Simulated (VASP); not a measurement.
Write the native input for VASP 6.6.1 that does the following.

| Item | Value |
| --- | --- |
| Task | single point |
| Functional | PBE |
| Potentials or basis | VASP PAW PBE potentials, release 64 (Ce, C) |
| Cutoff | 600 eV |
| k mesh | 7 × 7 × 7 |
| Occupations | fermi-dirac, width 0.05 eV |
| Spin | collinear spin, ferromagnetic start |
| Starting moments | [1.5, 0.0] μB |
| Fixed moment | 1.5 μB |
| Dipole correction | no |
| Further INCAR settings | ALGO = Normal; EDIFF = 1e-06; NBANDS = 19 |

The structure of CeC lies in POSCAR:

```
CeC
1.0
    0.0000000000      2.5960690000      2.5960690000
    2.5960690000      0.0000000000      2.5960690000
    2.5960690000      2.5960690000      0.0000000000
Ce C
1 1
Direct
    0.0000000000      0.0000000000      0.0000000000
    0.5000000000      0.5000000000      0.5000000000
```

These files were run (other wordings do the same):

INCAR

```
PREC = Accurate
ENCUT = 600
EDIFF = 1E-6
ISMEAR = -1
SIGMA = 0.05
LREAL = F
LASPH = T
NELM = 200
ALGO = Normal
ISIF = 2
LWAVE = F
LCHARG = F
ISPIN = 2
MAGMOM = 1.5 0
LORBIT = 11
NUPDOWN = 1.5
LMAXMIX = 6
GGA = PE
NBANDS = 19
GGA_COMPAT = F
```

KPOINTS

```
Automatic mesh
0
Gamma
  7 7 7
```

Potentials or basis: VASP PAW PBE potentials, release 64 (Ce, C).

Command:

```bash
$ cat potpaw_PBE.64/Ce/POTCAR potpaw_PBE.64/C/POTCAR > POTCAR
$ mpirun -np 1 vasp_std > vasp.out
```

Results of the run:

```json
{
 "Pressure": "0.8 GPa",
 "Net moment": "1.50 μB per cell",
 "Site moments": "Ce +0.79; C +0.22 μB",
 "Valence electrons inside the program's atomic spheres": "Ce 9.72; C 2.27"
}
```

Caveat: the magnetic or orbital state may not be the lowest; the total moment is fixed, so each spin has its own Fermi level and the state may be an excited one.

Run time: 46 s on 1 thread of Intel(R) Xeon(R) Processor (Emerald Rapids), on a shared host, peak memory 0.22 GiB.
